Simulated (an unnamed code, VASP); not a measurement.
Two plane-wave programs on Y

POSCAR

```
Y
1.0
    0.0000000000      2.6838000000      2.4850000000
    2.6838000000      0.0000000000      2.4850000000
    2.6838000000      2.6838000000      0.0000000000
Y
1
Direct
    0.0000000000      0.0000000000      0.0000000000
```

The input INCAR.step1:

```
ALGO = Normal ; EDIFF = 1E-4
ENCUT = 520 ; GGA = PE
ISMEAR = 0 ; LASPH = T
LCHARG = F ; LREAL = F
LWAVE = T ; NBANDS = 12
NELM = 100 ; PREC = Accurate
SIGMA = 0.15
```

File INCAR.step2:

```
ALGO = Normal ; EDIFF = 1E-7
ENCUT = 520 ; ISIF = 2
ISMEAR = 0 ; ISTART = 1
LASPH = T ; LCHARG = F
LMIXTAU = T ; LREAL = F
LWAVE = F ; METAGGA = R2SCAN
NBANDS = 12 ; NELM = 100
PREC = Accurate ; SIGMA = 0.15
```

The input KPOINTS:

```
k-points
0
Gamma
  16 16 16
```

Input for the unnamed code:

```yaml
crystal:
  lattice:
    - [0.0, 2.6838, 2.485]
    - [2.6838, 0.0, 2.485]
    - [2.6838, 2.6838, 0.0]
  atoms:
    - { symbol: "Y", position: [0.0, 0.0, 0.0] }
basis:
  ecutwfc: 500
kpoints:
  mp_grid: { grid: [16, 16, 16] }
hamiltonian:
  xc: r2scan
scf:
  occupations: { method: gaussian, width: 0.15 }
output:
  forces: true
  stress: true
  eigenvalues: true
```

Change from the starting cell: strain +0.080 along x and y, +0.000 along z, atoms carried along.

Alike in both runs: task single point; functional r2SCAN; k mesh 16 × 16 × 16; occupations gaussian, width 0.15 eV; no spin polarisation.

|  | VASP | unnamed code |
| --- | --- | --- |
| version | VASP 6.6.1 | unnamed code |
| potentials or method | VASP PAW PBE potentials, release 64 (Y_sv) | scalar-relativistic, plane waves, PAW |
| plane-wave cutoff (eV) | 520 | 500 |
| valence electrons in the cell | 11 | 11 |

|  | VASP | unnamed code | unnamed code less VASP |
| --- | --- | --- | --- |
| gap on the k mesh at the Fermi level (eV) | none | none | - |
| pressure (GPa) | -2.4 | -2.5 | -0.10 |
| traceless stress, the component that is largest in VASP (GPa) | 0.72 | 0.73 | +0.013 |

VASP's potentials were made for PBE, not for r2SCAN. A gap of «none» marks a metal or a gap that the smearing closes.

How long it took:

- unnamed code: 17 s of wall time on 1 thread of an Arm Neoverse V1, started by `dft run input.yaml --threads 1 --pin off --max-ram 2560MiB --backend cpu --events-out ev --progress --plain --runs-dir out`.

Each time is that of a single run on a shared host, so it is rough. A run may also have computed things that aren't shown. The unnamed code was a development build. These times show the scale of the cost.
